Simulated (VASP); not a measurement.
# Sb2Au (P1) in VASP: single point with LDA

Aim: the single point of Sb2Au with LDA.

Everything below comes from runs of VASP 6.6.1. Logs are shortened: lines on timing, memory, paths and dates and some standing lists are left out, and cuts for length are marked.

### Step 1. The cell of the first run

The typed cell holds 3 atoms: a = 4.707 Å, b = 4.707 Å, c = 4.707 Å, α = 60.00°, β = 60.00°, γ = 60.00°.

### Step 2. Single point, LDA

INCAR reads:

```
PREC     = Accurate       # precision mode
ENCUT    = 520            # plane-wave cutoff, eV
EDIFF    = 1E-6           # SCF threshold, eV
ISMEAR   = -1             # smearing method
SIGMA    = 0.08           # smearing width, eV
LREAL    = F              # projectors in reciprocal space
LASPH    = T              # aspherical terms in the spheres
NELM     = 80             # most SCF steps
ALGO     = Normal         # electronic algorithm
ISIF     = 2              # what is computed and relaxed
LWAVE    = F              # write WAVECAR
LCHARG   = F              # write CHGCAR
NBANDS   = 18             # bands
```

KPOINTS reads:

```
regular mesh
0
Gamma
  5 5 5
```

POSCAR reads:

```
Sb2Au
1.0
    0.0000000000      3.3280000000      3.3280000000
    3.3280000000      0.0000000000      3.3280000000
    3.3280000000      3.3280000000      0.0000000000
Sb Au
2 1
Direct
    0.2591762320      0.2547513522      0.2496639123
    0.7301666166      0.7632477464      0.7504695012
    0.0035286959     -0.0154571815      0.0119103065
```

Potentials or basis: VASP PAW LDA potentials, release 64 (Sb, Au).

Launch:

```bash
> cat potpaw_LDA.64/Sb/POTCAR potpaw_LDA.64/Au/POTCAR > POTCAR
> mpirun -np 1 vasp_std > vasp.out
```

OUTCAR:

```text
PREC = Accurate
   ENCUT = 520
   EDIFF = 1E-6
   ISMEAR = -1
   LREAL = F
   LASPH = T
   NELM = 80
   ISIF = 2

 ion  position               nearest neighbor table
   1  0.259  0.255  0.250-   3 2.80   3 2.86   3 2.93   3 2.94   2 3.24   2 3.26   2 3.30   2 3.36
                             2 3.40   2 3.42
   2  0.730  0.763  0.750-   3 2.79   3 2.84   3 2.91   3 2.99   1 3.24   1 3.26   1 3.30   1 3.36
                             1 3.40   1 3.42
   3  0.004  0.985  0.012-   2 2.79   1 2.80   2 2.84   1 2.86   2 2.91   1 2.93   1 2.94   2 2.99

  LATTYP: Found a face centered cubic cell.
 ALAT       =     6.6560000000

  Lattice vectors:

 A1 = (   0.0000000000,   3.3280000000,   3.3280000000)
 A2 = (   3.3280000000,   0.0000000000,   3.3280000000)
 A3 = (   3.3280000000,   3.3280000000,   0.0000000000)

Analysis of symmetry for initial positions (statically):
=====================================================================
 Subroutine PRICEL returns:
 Original cell was already a primitive cell.

 Routine SETGRP: Setting up the symmetry group for a
 face centered cubic supercell.

 Subroutine GETGRP returns: Found  1 space group operations
 (whereof  1 operations were pure point group operations)
 out of a pool of 48 trial point group operations.

The static configuration has the point symmetry C_1 .

Analysis of symmetry for dynamics (positions and initial velocities):
=====================================================================
 Subroutine PRICEL returns:
 Original cell was already a primitive cell.

 Routine SETGRP: Setting up the symmetry group for a
 face centered cubic supercell.

 Subroutine GETGRP returns: Found  1 space group operations
 (whereof  1 operations were pure point group operations)
 out of a pool of 48 trial point group operations.

The dynamic configuration has the point symmetry C_1 .

 Subroutine INISYM returns: Found  1 space group operations
 (whereof  1 operations are pure point group operations),
 and found     1 'primitive' translations

----------------------------------------------------------------------------------------

                                     Primitive cell

  volume of cell :      73.7191

  direct lattice vectors                    reciprocal lattice vectors
     0.000000000  3.328000000  3.328000000    -0.150240385  0.150240385  0.150240385
     3.328000000  0.000000000  3.328000000     0.150240385 -0.150240385  0.150240385
     3.328000000  3.328000000  0.000000000     0.150240385  0.150240385 -0.150240385

  length of vectors
     4.706502736  4.706502736  4.706502736     0.260223980  0.260223980  0.260223980

  position of ions in fractional coordinates (direct lattice)
     0.259176232  0.254751352  0.249663912
     0.730166617  0.763247746  0.750469501
     0.003528696  0.984542819  0.011910306

  ion indices of the primitive-cell ions
   primitive index   ion index
                 1           1
                 2           2
                 3           3

----------------------------------------------------------------------------------------

 KPOINTS: regular mesh

Automatic generation of k-mesh.
 Grid dimensions read from file:
 generate k-points for:    5    5    5

 Generating k-lattice:

  Cartesian coordinates                     Fractional coordinates (reciprocal lattice)
    -0.030048077  0.030048077  0.030048077     0.200000000  0.000000000  0.000000000
     0.030048077 -0.030048077  0.030048077     0.000000000  0.200000000  0.000000000
     0.030048077  0.030048077 -0.030048077     0.000000000  0.000000000  0.200000000

  Length of vectors
     0.052044796  0.052044796  0.052044796

  Shift w.r.t. Gamma in fractional coordinates (k-lattice)
     0.000000000  0.000000000  0.000000000

 Subroutine IBZKPT returns following result:
 ===========================================

 Found     63 irreducible k-points:

 Following reciprocal coordinates:
            Coordinates               Weight
  0.000000  0.000000  0.000000      1.000000
  0.200000  0.000000  0.000000      2.000000
  0.000000  0.200000  0.000000      2.000000
  0.000000  0.000000  0.200000      2.000000
  0.200000  0.200000  0.200000      2.000000
  0.400000  0.000000  0.000000      2.000000
[... 16 lines left out ...]
  0.200000  0.400000  0.400000      2.000000
  0.400000  0.000000  0.200000      2.000000
 [... further k-points ...]
   k-points           NKPTS =     63   k-points in BZ     NKDIM =     63   number of bands    NBANDS=     18
   number of dos      NEDOS =    301   number of ions     NIONS =      3
   total plane-waves  NPLWV =  46656
   dimension x,y,z NGX =    36 NGY =   36 NGZ =   36
   dimension x,y,z NGXF=    72 NGYF=   72 NGZF=   72
   ions per type =               2   1
   NGX,Y,Z   is equivalent  to a cutoff of  12.72, 12.72, 12.72 a.u.
   NGXF,Y,Z  is equivalent  to a cutoff of  25.43, 25.43, 25.43 a.u.
 SYSTEM =  unknown system
   PREC   = accura    normal or accurate (medium, high low for compatibility)
   ISTART =      0    job   : 0-new  1-cont  2-samecut
   ICHARG =      2    charge: 1-file 2-atom 10-const
   ISPIN  =      1    spin polarized calculation?
   LNONCOLLINEAR =      F non collinear calculations
   LSORBIT =      F    spin-orbit coupling
   LASPH  =      T    aspherical Exc in radial PAW
   ENCUT  =  520.0 eV  38.22 Ry    6.18 a.u.   8.75  8.75  8.75*2*pi/ulx,y,z
   NELM   =     80;   NELMIN=  2; NELMDL= -5     # of ELM steps
   EDIFF  = 0.1E-05   stopping-criterion for ELM
   LREAL  =      F    real-space projection
   EDIFFG = 0.1E-04   stopping-criterion for IOM
   NSW    =      0    number of steps for IOM
   IBRION =     -1    ionic relax: 0-MD 1-quasi-New 2-CG
   NFREE  =      0    steps in history (QN), initial steepest desc. (CG)
   ISIF   =      2    stress and relaxation
   ISYM   =      2    0-nonsym 1-usesym 2-fastsym
   POTIM  = 0.5000    time-step for ionic-motion
   TEBEG  =    0.0;   TEEND  =   0.0 temperature during run
   PSTRESS=    0.0 pullay stress
   NELECT =      21.0000    total number of electrons
   NUPDOWN=      -1.0000    fix difference up-down
   EMIN   =  10.00;   EMAX   =-10.00  energy-range for DOS
   EFERMI =   0.00;   METHOD = LEGACY
   ISMEAR =    -1;   SIGMA  =   0.08  broadening in eV -4-tet -1-fermi 0-gaus
   EFERMI_NEDOS =   21; number of points for ismear=-14 and -15
   IALGO  =     38    algorithm
   IMIX   =      4    mixing-type and parameters
     AMIX     =   0.40;   BMIX     =  1.00
     AMIX_MAG =   1.60;   BMIX_MAG =  1.00
  volume/ion in A,a.u.               =      24.57       165.83
  Fermi-wavevector in a.u.,A,eV,Ry     =   1.077179  2.035573 15.787043  1.160315
  Thomas-Fermi vector in A             =   2.213084
   LORBIT       =      0    0 simple, 1 ext, 2 COOP (PROOUT), +10 PAW based schemes
   GGA     = CA    functional components
   LHFCALC =     F    Hartree Fock is set to
   AEXX    =    0.0000 exact exchange contribution
   IVDW    =     0    specifies the selected vdW correction
   LEPSILON=     F    determine dielectric tensor
   LRPA    =     F    only Hartree local field effects (RPA)
 non-spin polarized calculation
  energy-cutoff  :      520.00
  volume of cell :       73.72
 maximum number of plane-waves:      1996
   NGX = 17   NGY = 17   NGZ = 17

 number of electron      20.9999999 magnetization

 Free energy of the ion-electron system (eV)
  ---------------------------------------------------
  ext. energy  EPLUGINS =         0.00000000
  ---------------------------------------------------
  free energy    TOTEN  =       -13.77839233 eV

  energy without entropy =      -13.73957984  energy(sigma->0) =      -13.75898608

 E-fermi :   8.6489     XC(G=0): -10.6482

 val. band max:        8.6373592317   @ k =   0.2000   0.4000  -0.4000
 cond. band min:       8.6636557761   @ k =   0.2000   0.0000   0.0000
 fundamental gap:      0.0262965444
 Fermi energy:         8.6489366793

 k-point     1 :       0.0000    0.0000    0.0000
  band No.  band energies     occupation
      1      -4.3804      2.00000
      2       1.6126      2.00000
      3       1.9054      2.00000
      4       2.0388      2.00000
      5       2.2080      2.00000
      6       3.2595      2.00000
[... 10 lines left out ...]
     17      11.6372      0.00000
     18      14.5132      0.00000

 k-point     2 :       0.2000    0.0000    0.0000
  band No.  band energies     occupation
      1      -3.9751      2.00000
      2       0.1607      2.00000
      3       2.1422      2.00000
      4       2.2042      2.00000
      5       3.2030      2.00000
      6       3.2061      2.00000
[... 10 lines left out ...]
     17      14.0152      0.00000
     18      16.2055      0.00000

 k-point     3 :       0.0000    0.2000    0.0000
  band No.  band energies     occupation
      1      -3.9913      2.00000
      2       0.2106      2.00000
      3       2.0565      2.00000
      4       2.1431      2.00000
      5       3.2158      2.00000
      6       3.2331      2.00000
[... 10 lines left out ...]
     17      14.1628      0.00000
     18      16.1567      0.00000

 k-point     4 :       0.0000    0.0000    0.2000
  band No.  band energies     occupation
      1      -3.9874      2.00000
      2       0.1992      2.00000
      3       2.0623      2.00000
      4       2.1577      2.00000
      5       3.2143      2.00000
      6       3.2260      2.00000
[... 10 lines left out ...]
     17      14.1252      0.00000
     18      16.1466      0.00000

 k-point     5 :       0.2000    0.2000    0.2000
  band No.  band energies     occupation
      1      -3.9990      2.00000
      2       0.2444      2.00000
      3       2.0383      2.00000
      4       2.0865      2.00000
      5       3.2212      2.00000
      6       3.2396      2.00000
[... 10 lines left out ...]
     17      14.2138      0.00000
     18      16.1403      0.00000

 k-point     6 :       0.4000    0.0000    0.0000
  band No.  band energies     occupation
      1      -2.8513      2.00000
      2      -1.3439      2.00000
      3       2.4184      2.00000
      4       2.4369      2.00000
      5       2.9534      2.00000
      6       3.2162      2.00000
[... 10 lines left out ...]
     17      15.7199      0.00000
     18      17.9254      0.00000

 k-point     7 :       0.0000    0.4000    0.0000
  band No.  band energies     occupation
      1      -2.9527      2.00000
      2      -1.2506      2.00000
      3       2.2861      2.00000
      4       2.2959      2.00000
      5       3.1886      2.00000
      6       3.2523      2.00000
[... 10 lines left out ...]
     17      15.8435      0.00000
     18      17.9265      0.00000

 k-point     8 :       0.0000    0.0000    0.4000
  band No.  band energies     occupation
      1      -2.9261      2.00000
      2      -1.2810      2.00000
      3       2.3043      2.00000
      4       2.3218      2.00000
      5       3.1564      2.00000
      6       3.2466      2.00000
[... 10 lines left out ...]
     17      15.8058      0.00000
     18      17.9139      0.00000
[... 229 lines left out ...]
     17      15.8908      0.00000
     18      16.5222      0.00000

 k-point    20 :       0.4000    0.4000    0.2000
  band No.  band energies     occupation
      1      -3.0444      2.00000
      2      -0.8346      2.00000
      3       2.2646      2.00000
      4       2.3274      2.00000
      5       2.8805      2.00000
      6       3.3278      2.00000
[... 10 lines left out ...]
     17      15.9941      0.00000
     18      16.5019      0.00000

 k-point    21 :       0.0000    0.2000    0.4000
  band No.  band energies     occupation
      1      -3.0132      2.00000
      2      -0.8664      2.00000
      3       2.3008      2.00000
      4       2.3960      2.00000
      5       2.8151      2.00000
      6       3.3109      2.00000
[... 10 lines left out ...]
     17      15.9506      0.00000
     18      16.4911      0.00000

 k-point    22 :      -0.2000    0.2000   -0.2000
  band No.  band energies     occupation
      1      -3.0167      2.00000
      2      -0.8766      2.00000
      3       2.3007      2.00000
      4       2.3604      2.00000
      5       2.8797      2.00000
      6       3.3083      2.00000
[... 10 lines left out ...]
     17      16.0005      0.00000
     18      16.5025      0.00000

 k-point    23 :       0.2000    0.4000    0.4000
  band No.  band energies     occupation
      1      -3.0521      2.00000
      2      -0.8226      2.00000
      3       2.2557      2.00000
      4       2.3281      2.00000
      5       2.8399      2.00000
      6       3.3525      2.00000
[... 10 lines left out ...]
     17      15.9068      0.00000
     18      16.4882      0.00000

 k-point    24 :       0.4000    0.0000    0.2000
  band No.  band energies     occupation
      1      -2.9880      2.00000
      2      -0.8845      2.00000
      3       2.3762      2.00000
      4       2.4804      2.00000
      5       2.7130      2.00000
      6       3.2988      2.00000
[... 10 lines left out ...]
     17      15.8496      0.00000
     18      16.4878      0.00000

 [... further k-points ...]
[... 5 lines left out ...]
  --------------------------------------------------------------------------------------
  -------------------------------------------------------------------------------------
  Total        1.7958970      1.7330977      1.7709938     -0.2196992      0.0189807     -0.2183803
  in kB       39.0312148     37.6663630     38.4899788     -4.7748422      0.4125179     -4.7461779
  external PRESSURE =      38.3958522 kB  Pullay stress =       0.0000000 kB

 VOLUME and BASIS-vectors are now :
 -----------------------------------------------------------------------------
  energy-cutoff  :      520.00
  volume of cell :       73.72
      direct lattice vectors                 reciprocal lattice vectors
     0.000000000  3.328000000  3.328000000    -0.150240385  0.150240385  0.150240385
     3.328000000  0.000000000  3.328000000     0.150240385 -0.150240385  0.150240385
     3.328000000  3.328000000  0.000000000     0.150240385  0.150240385 -0.150240385

 POSITION                                       TOTAL-FORCE (eV/Angst)
 -----------------------------------------------------------------------------------
      1.67869      1.69342      1.71035        -0.038174     -0.103891     -0.283933
      5.03765      4.92756      4.97008        -0.126034      0.379467      0.143110
      3.31620      0.05138      3.28830         0.164208     -0.275576      0.140823
 -----------------------------------------------------------------------------------
    total drift:                               -0.000211      0.000318     -0.000209

  FREE ENERGIE OF THE ION-ELECTRON SYSTEM (eV)
  ---------------------------------------------------
  free  energy   TOTEN  =       -13.7783923273 eV

  energy  without entropy=      -13.7395798418  energy(sigma->0) =      -13.75898608
```

Wall time 1.8 min (1 thread of Oxide Virtual Turin-like, shared host); peak memory 0.19 GiB.

What came out:

| Item | Value |
| --- | --- |
| Free energy | -13.7784 eV |
| Pressure | 3.8 GPa |
| Largest force | 0.425 eV/Å |

Forces on the atoms (eV/Å):
```
Sb  -0.038 -0.104 -0.284
Sb  -0.126  0.379  0.143
Au   0.164 -0.276  0.141
```

Stress tensor (GPa, compression positive):
```
 3.90 -0.48 -0.47
-0.48  3.77  0.04
-0.47  0.04  3.85
```

Caveat: spin-orbit coupling is left out, which moves the levels of the heavy elements.
